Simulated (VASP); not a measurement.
## BaHI: single point with LDA

BaHI:

```
Ba H I
1.0
     4.82800    0.00000    0.00000
     0.00000    4.82800    0.00000
     0.00000    0.00000    7.86700
Ba H I
2 2 2
Direct
  0.00000 0.50000 0.19000
  0.50000 0.00000 0.81000
  0.00000 0.00000 0.00000
  0.50000 0.50000 0.00000
  0.00207 0.50000 0.68000
  0.50000 0.00000 0.32000
```

- Program: VASP 6.6.1
- Task: single point
- Functional: LDA
- Potentials or basis: VASP PAW LDA potentials, release 64 (Ba_sv, H, I)
- Cutoff: 500 eV
- k mesh: 3 × 3 × 2, shifted
- Occupations: gaussian, width 0.01 eV
- Spin: no spin polarisation
- Dipole correction: no
- Further INCAR settings: ALGO = Normal; EDIFF = 1e-06; NBANDS = 27

```yaml
Pressure: -3.2 GPa
Largest_force: 0.560 eV/Å
Band_gap_on_the_k_mesh: 3.42 eV
```

Forces on the atoms (eV/Å):
```
Ba   0.001  0.000 -0.560
Ba   0.014  0.000  0.560
H    0.001  0.000  0.000
H    0.003  0.000  0.000
I   -0.020  0.000 -0.340
I    0.002  0.000  0.340
```

Stress tensor (GPa, compression positive):
```
-3.29  0.00  0.01
 0.00 -3.29  0.00
 0.01  0.00 -3.14
```

Levels at points of the mesh, in eV from the valence-band top:
```
           k point  band 14  band 15  band 16  band 17  band 18  band 19  band 20  band 21  band 22  band 23
(0.17, 0.17, 0.25)    -1.90    -1.47    -1.44    -0.57     0.00     3.42     3.60     3.70     3.93     4.44
```

Wall time 14 s on 1 thread of Intel(R) Xeon(R) Processor (Emerald Rapids), on a shared host, peak memory 0.22 GiB.

Caveat: the cell stands under tension; spin-orbit coupling is left out, which moves the levels of the heavy elements; a shifted mesh leaves out Γ, where band edges can lie. A k mesh can miss the band edges.
